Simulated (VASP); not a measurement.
## Hf3S5: single point with PBE

Hf3S5:

```
Hf S
1.0
     2.53564   -5.77869    0.00000
     2.53564    5.77869    0.00000
     0.00000    0.00000   12.21276
Hf S
6 10
Direct
  0.16221 0.83779 0.44791
  0.16221 0.83779 0.05209
  0.78749 0.21251 0.25000
  0.83779 0.16221 0.55209
  0.83779 0.16221 0.94791
  0.21251 0.78749 0.75000
  0.95185 0.04815 0.37828
  0.95185 0.04815 0.12172
  0.65686 0.34314 0.42800
  0.65686 0.34314 0.07200
  0.04815 0.95185 0.62172
  0.04815 0.95185 0.87828
  0.34314 0.65686 0.92800
  0.34314 0.65686 0.57200
  0.74658 0.25342 0.75000
  0.25342 0.74658 0.25000
```

```json
{"Program": "VASP 6.6.1", "Task": "single point", "Functional": "PBE", "Potentials or basis": "VASP PAW PBE potentials, release 64 (Hf_pv, S)", "Cutoff": "520 eV", "k mesh": "8 × 8 × 4", "Occupations": "gaussian, width 0.1 eV", "Spin": "no spin polarisation"}
```

| Quantity | Value |
| --- | --- |
| Pressure | -0.6 GPa |
| Largest force | 0.041 eV/Å |
| Band gap on the k mesh | zero (bands 60 and 61 overlap by 1.15 eV) |

Forces in eV/Å, atoms in the order of the input:
```
Hf   0.000  0.010  0.017
Hf   0.000  0.010 -0.017
Hf   0.000 -0.017  0.000
Hf   0.000 -0.010 -0.017
Hf   0.000 -0.010  0.017
Hf   0.000  0.017  0.000
S    0.000  0.023  0.018
S    0.000  0.023 -0.018
S    0.000 -0.041  0.005
S    0.000 -0.041 -0.005
S    0.000 -0.023 -0.018
S    0.000 -0.023  0.018
S    0.000  0.041  0.005
S    0.000  0.041 -0.005
S    0.000 -0.013  0.000
S    0.000  0.013  0.000
```

Levels at points of the mesh, in eV from the Fermi level:
| k point | band 57 | band 58 | band 59 | band 60 | band 61 | band 62 | band 63 | band 64 |
| --- | --- | --- | --- | --- | --- | --- | --- | --- |
| (0.00, 0.00, 0.00) | -2.51 | -1.69 | -0.59 | -0.52 | -0.10 | -0.03 | 0.26 | 0.29 |
| (0.50, 0.00, 0.00) | -2.29 | -2.17 | -0.01 | 0.34 | 0.77 | 0.80 | 0.95 | 1.34 |
| (0.50, 0.50, 0.00) | -2.72 | -2.20 | -1.43 | -1.09 | -0.63 | -0.49 | -0.07 | 0.27 |
| (0.00, 0.00, 0.50) | -2.43 | -2.43 | -0.58 | -0.58 | 0.02 | 0.02 | 0.23 | 0.23 |
| (0.50, 0.00, 0.50) | -2.33 | -2.33 | 0.17 | 0.17 | 0.92 | 0.92 | 1.22 | 1.22 |
| (0.50, 0.50, 0.50) | -2.68 | -2.68 | -1.27 | -1.27 | -0.73 | -0.73 | 0.34 | 0.34 |

Wall time 2.5 h on 1 thread of Oxide Virtual Turin-like Processor, with other jobs on the host, peak memory 1.1 GiB.

Caveat: spin-orbit coupling is left out, which moves the levels of the heavy elements.
